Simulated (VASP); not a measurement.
# Si16C16N (a cell with a defect) in VASP: notebook, part 2 of 2

VASP 6.6.1.

### 3 Single point, PBE

Contents of INCAR:

```
SYSTEM = Si16C16N
  PREC = Accurate
  ENCUT = 520
  EDIFF = 1E-6
  ISMEAR = -1
  SIGMA = 0.01
  LREAL = Auto
  LASPH = .True.
  NELM = 120
  ALGO = Normal
  ISIF = 2
  LWAVE = .False.
  LCHARG = .False.
  GGA = PE
  NBANDS = 88
  NELECT = 134.0
  GGA_COMPAT = .False.
```

Contents of KPOINTS:

```
Automatic mesh
0
Gamma
  1 1 1
  0 0 0
```

Contents of POSCAR:

```
Si16C16N
1.0
    6.1879230296      0.0000000560      0.0000000000
   -3.0939615633      5.3588985123      0.0000000000
    0.0000000000      0.0000000000     10.1287833600
Si C N
16 16 1
Direct
    0.3540825918      0.1749612023      0.9477776457
    0.1571658966      0.3320158008      0.4424169141
   -0.0495397643      0.0002200178      0.6824977193
    0.0003511365     -0.0002069836      0.1904131074
    0.3331935174      0.6702365222      0.9406880530
    0.1548323013      0.8288344886      0.4404554117
   -0.0066725127      0.5066293948      0.6928370350
   -0.0043795360      0.4998410284      0.1885840786
    0.8371202495      0.1688401283      0.9370145795
    0.6586766279      0.3313006279      0.4426983215
    0.4960462077     -0.0039342501      0.6863896897
    0.4999683722     -0.0028006727      0.1951216096
    0.8356346659      0.6748581258      0.9376375441
    0.6547306179      0.8250384321      0.4382781180
    0.4935775314      0.5064691404      0.6937176034
    0.4980036057      0.5021028424      0.1907484298
    0.4269854307      0.2041570149      0.7685418686
    0.1630734587      0.3350029981      0.2506808945
   -0.0151583249     -0.0036320793      0.4971319609
    0.0109599873      0.0041570702      0.0007381653
    0.3286245636      0.6780354399      0.7520643816
    0.1636791630      0.8312430887      0.2519878916
   -0.0082292067      0.4991643574      0.5039470746
   -0.0029753838      0.5017255373     -0.0023168360
    0.8105132555      0.1779302347      0.7507880090
    0.6631577809      0.3329826649      0.2525051908
    0.4882428679     -0.0059723052      0.4966771146
    0.5083863706     -0.0016578646      0.0116396662
    0.8381059028      0.6922133817      0.7484591331
    0.6677805449      0.8319459989      0.2526293065
    0.4889525706      0.4932608867      0.5031569518
    0.5014570698      0.5071823877      0.0043847361
    0.2071656990      0.2228367790      0.7535954529
```

Potentials or basis: VASP PAW PBE potentials, release 64 (Si, C, N).

Started as:

```sh
> cat potpaw_PBE.64/Si/POTCAR potpaw_PBE.64/C/POTCAR potpaw_PBE.64/N/POTCAR > POTCAR
> mpirun -np 1 vasp_gam > vasp.out
```

OUTCAR:

```text
SYSTEM = Si16C16N
   PREC = Accurate
   ENCUT = 520
   EDIFF = 1E-6
   ISMEAR = -1
   LREAL = Auto
   LASPH = .True.
   NELM = 120
   ISIF = 2
   GGA = PE
   NELECT = 134.0

 ion  position               nearest neighbor table
   1  0.354  0.175  0.948-  17 1.86  32 1.87  28 1.89  20 1.92  33 2.25   9 3.01  16 3.02  13 3.04
                            12 3.05   5 3.06   4 3.10  15 3.13   5 3.13
   2  0.157  0.332  0.442-  31 1.88  19 1.88  23 1.89  18 1.94   3 3.02  14 3.07   6 3.08  10 3.08
                            10 3.11   6 3.11   4 3.11   7 3.12   8 3.12  15 3.12  14 3.12  16 3.14
   3  0.950  0.000  0.682-  33 1.66  29 1.80  25 1.84  19 1.89  11 2.80  14 2.94  15 2.95   9 2.99
                             7 3.01   2 3.02  13 3.13
[... 363 lines left out ...]
  in kB      220.8398395    203.6222440     11.0963443      3.7062287     12.1373257     25.0229120
  external PRESSURE =     145.1861426 kB  Pullay stress =       0.0000000 kB

 VOLUME and BASIS-vectors are now :
 -----------------------------------------------------------------------------
  energy-cutoff  :      520.00
  volume of cell :      335.88
      direct lattice vectors                 reciprocal lattice vectors
     6.187923030  0.000000056  0.000000000     0.161605112  0.093302757  0.000000000
    -3.093961563  5.358898512  0.000000000    -0.000000002  0.186605511  0.000000000
     0.000000000  0.000000000 10.128783360     0.000000000  0.000000000  0.098728541

 POSITION                                       TOTAL-FORCE (eV/Angst)
 -----------------------------------------------------------------------------------
      1.64971      0.93760      9.59983         0.005658      0.004887     -0.004118
     -0.05471      1.77924      4.48115        -0.004678     -0.002509      0.005066
      5.88069      0.00118      6.91287        -0.006618     -0.004614      0.000561
     -3.09115      5.35779      1.92865         0.002521     -0.002071      0.006250
     -0.01191      3.59173      9.52803        -0.004609      0.002224      0.010230
     -1.60629      4.44164      4.46128        -0.006119      0.001759      0.004167
[... 25 lines left out ...]
      1.53377      2.71794      0.04441         0.000401     -0.009506     -0.003817
      0.59248      1.19416      7.63301        -0.076212     -0.005003     -0.015112
 -----------------------------------------------------------------------------------
    total drift:                                0.046986     -0.002109     -0.016165

  FREE ENERGIE OF THE ION-ELECTRON SYSTEM (eV)
  ---------------------------------------------------
  free  energy   TOTEN  =      -218.6264642171 eV

  energy  without entropy=     -218.6264642171  energy(sigma->0) =     -218.62646422
```

OSZICAR:

```text
N       E                     dE             d eps       ncg     rms          rms(c)
DAV:   1     0.948656300789E+03    0.94866E+03   -0.70166E+04   176   0.146E+03
DAV:   2    -0.131991149609E+03   -0.10806E+04   -0.10084E+04   272   0.289E+02
DAV:   3    -0.252868800782E+03   -0.12088E+03   -0.11920E+03   208   0.953E+01
DAV:   4    -0.256386064070E+03   -0.35173E+01   -0.35018E+01   200   0.179E+01
DAV:   5    -0.256480551930E+03   -0.94488E-01   -0.94274E-01   208   0.297E+00    0.382E+01
DAV:   6    -0.219820447194E+03    0.36660E+02   -0.12006E+02   200   0.267E+01    0.168E+01
DAV:   7    -0.218771315816E+03    0.10491E+01   -0.11202E+01   216   0.888E+00    0.762E+00
DAV:   8    -0.218638471608E+03    0.13284E+00   -0.10170E+00   200   0.325E+00    0.248E+00
DAV:   9    -0.218617910625E+03    0.20561E-01   -0.20775E-01   208   0.173E+00    0.553E-01
DAV:  10    -0.218625528100E+03   -0.76175E-02   -0.66338E-02   192   0.722E-01    0.359E-01
DAV:  11    -0.218625356321E+03    0.17178E-03   -0.47652E-03   232   0.279E-01    0.213E-01
DAV:  12    -0.218626408447E+03   -0.10521E-02   -0.25410E-03   192   0.168E-01    0.534E-02
DAV:  13    -0.218626454725E+03   -0.46278E-04   -0.18296E-04   232   0.562E-02    0.244E-02
DAV:  14    -0.218626460921E+03   -0.61956E-05   -0.68681E-05   200   0.270E-02    0.970E-03
DAV:  15    -0.218626463243E+03   -0.23223E-05   -0.68996E-06   192   0.880E-03    0.406E-03
DAV:  16    -0.218626464217E+03   -0.97423E-06   -0.59853E-07   112   0.276E-03
   1 F= -.21862646E+03 E0= -.21862646E+03  d E =-.123061E-13
```

stdout:

```text
POSCAR found type information on POSCAR SiC N
 POSCAR found :  3 types and      33 ions
 scaLAPACK will be used
 LDA part: xc-table for (Slater+PW92), standard interpolation
 POSCAR, INCAR and KPOINTS ok, starting setup
 FFT: planning ... GRIDC
 FFT: planning ... GRID_SOFT
 FFT: planning ... GRID
 WAVECAR not read
 entering main loop
 the old and the new charge density differ
 old charge density:   133.00000 new  134.00000
    0.382E+01
```

Run time: 99 s. Hardware: 1 thread of Intel Xeon 8481C, shared host; peak memory 0.4 GiB.

Results:

```
Free energy   : -218.6265 eV
Largest force : 0.081 eV/Å
```

Forces in eV/Å, atoms in the order of the input:
```
Si   0.006  0.005 -0.004
Si  -0.005 -0.003  0.005
Si  -0.007 -0.005  0.001
Si   0.003 -0.002  0.006
Si  -0.005  0.002  0.010
Si  -0.006  0.002  0.004
Si   0.002 -0.003  0.001
Si  -0.001 -0.001  0.003
Si  -0.003 -0.001  0.005
Si   0.000 -0.001  0.008
Si   0.007  0.006  0.006
Si  -0.003 -0.003  0.003
Si   0.002 -0.001  0.007
Si   0.000 -0.005  0.007
Si   0.005  0.011 -0.005
Si  -0.004  0.002  0.006
C    0.081 -0.003  0.006
C    0.009 -0.008 -0.008
C   -0.004 -0.008  0.014
C    0.005  0.000 -0.010
C    0.004  0.016 -0.016
C    0.003  0.009 -0.006
C   -0.001  0.004 -0.004
C    0.004  0.000 -0.003
C   -0.013 -0.010 -0.011
C    0.006 -0.005 -0.007
C    0.003 -0.001  0.011
C   -0.002  0.004  0.000
C   -0.007  0.000 -0.006
C   -0.007  0.004 -0.010
C    0.004  0.007  0.006
C    0.000 -0.010 -0.004
N   -0.076 -0.005 -0.015
```

Caveat: the k points lie up to 1.17 Å⁻¹ apart, too coarse for converged energies, forces and pressures; the cell carries a net charge on a neutralising background, which shifts energy and pressure; the cell is charged against a uniform background, so pressure and absolute levels hang on convention.
